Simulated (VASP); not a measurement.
Input of a VASP 6.6.1 run:

Contents of INCAR:

```
ALGO = Normal ; EDIFF = 1E-7
EDIFFG = -0.04 ; ENCUT = 500
GGA = PE ; GGA_COMPAT = F
IBRION = 2 ; ISIF = 3
ISMEAR = 0 ; LASPH = T
LCHARG = F ; LREAL = F
LWAVE = F ; NELM = 120
NELMIN = 4 ; NSW = 90
PREC = Accurate ; SIGMA = 0.1
```

KPOINTS

```
k-points
0
Gamma
  4 4 4
```

File POSCAR:

```
SnP5
1.0
    4.1137990642      0.0000000000      0.0000000000
    0.0000000000      4.1137990642      0.0000000000
    0.0000000000      0.0000000000      7.1175663504
Sn P
1 5
Direct
    0.0000000000      0.0000000000      0.5000000000
    0.5000000000      0.5000000000      0.8315101819
    0.5000000000      0.5000000000      0.1684898181
    0.5000000000      0.5000000000      0.5000000000
    0.0000000000      0.5000000000      0.0000000000
    0.5000000000      0.0000000000      0.0000000000
```

Potentials or basis: VASP PAW PBE potentials, release 64 (Sn_d, P).

The run is started by

```bash
$ cat potpaw_PBE.64/Sn_d/POTCAR potpaw_PBE.64/P/POTCAR > POTCAR
$ mpirun -np 1 vasp_std > vasp.out
```

Problem. Estimate the space group after relaxing (to 0.1 Å).

Solution. P4/mmm (No. 123).

Problem. Predict the band gap on the k mesh.

Solution. Zero (an odd number of electrons rules out a gap without spin polarisation).

Final structure:
```
Sn P
1.0
     4.08109    0.00000    0.00000
     0.00000    4.08109    0.00000
     0.00000    0.00000    7.36402
Sn P
1 5
Direct
  0.00000 0.00000 0.50000
  0.50000 0.50000 0.83035
  0.50000 0.50000 0.16965
  0.50000 0.50000 0.50000
  0.00000 0.50000 0.00000
  0.50000 0.00000 0.00000
```

Caveat: spin-orbit coupling is left out, which moves the levels of the heavy elements; an odd number of electrons without spin polarisation forces a metal; a magnetic or distorted state may lie lower.

The PBE cell relaxation behind this (6 atoms in its input) needed 94 s of wall time on one MPI rank of Intel Xeon 6975P-C (Granite Rapids). The host was shared with other jobs.
